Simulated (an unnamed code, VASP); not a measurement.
# Two plane-wave programs on Na5ZrO2

Contents of INCAR:

```
SYSTEM = Na5ZrO2
  PREC = Accurate
  ENCUT = 600
  EDIFF = 1E-6
  ISMEAR = 0
  SIGMA = 0.2
  LREAL = .FALSE.
  LASPH = .TRUE.
  NELM = 60
  ALGO = Normal
  ISIF = 3
  LWAVE = .FALSE.
  LCHARG = .FALSE.
  GGA = PE
  IBRION = 2
  NSW = 36
  EDIFFG = -0.08
```

File KPOINTS:

```
regular mesh
0
G
  5 5 2
  0 0 0
```

The input POSCAR:

```
Na5ZrO2
1.0
    3.4000000000      0.0000000000      0.0000000000
   -1.7000000000      2.9444863700      0.0000000000
    0.0000000000      0.0000000000     14.0000000000
Na Zr O
5 1 2
Direct
    0.6666666700      0.3333333300      0.2200000000
    0.3333333300      0.6666666700      0.3600000000
    0.0000000000      0.0000000000      0.5000000000
    0.6666666700      0.3333333300      0.6400000000
    0.3333333300      0.6666666700      0.7800000000
    0.0000000000      0.0000000000      0.0000000000
    0.6666666700      0.3333333300      0.9200000000
    0.3333333300      0.6666666700      0.0800000000
```

Input for the unnamed code:

```yaml
crystal:
  lattice:
    - [3.4, 0.0, 0.0]
    - [-1.7, 2.94448637, 0.0]
    - [0.0, 0.0, 14.0]
  atoms:
    - { symbol: Na, position: [0.66666667, 0.33333333, 0.22] }
    - { symbol: Na, position: [0.33333333, 0.66666667, 0.36] }
    - { symbol: Na, position: [0.0, 0.0, 0.5] }
    - { symbol: Na, position: [0.66666667, 0.33333333, 0.64] }
    - { symbol: Na, position: [0.33333333, 0.66666667, 0.78] }
    - { symbol: Zr, position: [0.0, 0.0, 0.0] }
    - { symbol: O, position: [0.66666667, 0.33333333, 0.92] }
    - { symbol: O, position: [0.33333333, 0.66666667, 0.08] }
basis:
  ecutwfc: 420
kpoints:
  mp_grid: { grid: [5, 5, 2] }
hamiltonian:
  xc: pbe
scf:
  occupations: { method: gaussian, width: 0.2 }
  lower_state_search: "off"
output:
  forces: true
  stress: true
  eigenvalues: true
relax:
  adjacent_minimum: "off"
  f_tol: 0.08
  max_steps: 16
  cell: { stress_tol: 0.8 }
```

Alike in both runs: task relaxation of cell and atoms; functional PBE; k mesh 5 × 5 × 2; occupations gaussian, width 0.2 eV; no spin polarisation.

|  | VASP | unnamed code |
| --- | --- | --- |
| version | VASP 6.6.1 | unnamed code |
| potentials or method | VASP PAW PBE potentials, release 64 (Na_pv, Zr_sv, O), cutoff 600 eV | scalar-relativistic, plane waves, PAW |
| valence electrons in the cell | 59 | 69 |

|  | VASP | unnamed code | unnamed code less VASP |
| --- | --- | --- | --- |
| gap on the k mesh at the Fermi level, each at its own relaxed structure (eV) | none | none | - |
| relaxed volume (Å³/atom) | 22.84 | 23.14 | +0.296 |
| relaxed cell length with the largest relative difference (Å) | 17.855 | 18.354 | +0.4993 |

A gap of «none» marks a metal or a gap that the smearing closes. VASP's potentials hold 59 valence electrons a cell and the unnamed code's 69, so a difference there can come from the potentials and not from the codes.

The k mesh is coarse, so the values compare programs but aren't converged. Noted on VASP's run: the volume moved by over 15 %.

How long it took:

|  | unnamed code | VASP |
| --- | --- | --- |
| wall time | 40 s | not given |
| run on | 1 thread | 1 core |
| processor | Intel Xeon Platinum 8375C (Ice Lake) | Intel Xeon 6975P-C |
| launch command | `dft run input.yaml --threads 1 --pin off --max-ram 2560MiB --backend cpu --events-out ev --progress --plain --runs-dir out` | `mpirun -np 1 vasp_std > vasp.out` |

Each run was timed once on a host shared with other jobs, which can slow it. The unnamed code's time covers its whole relaxation, of 11 steps. The unnamed code was a development build.
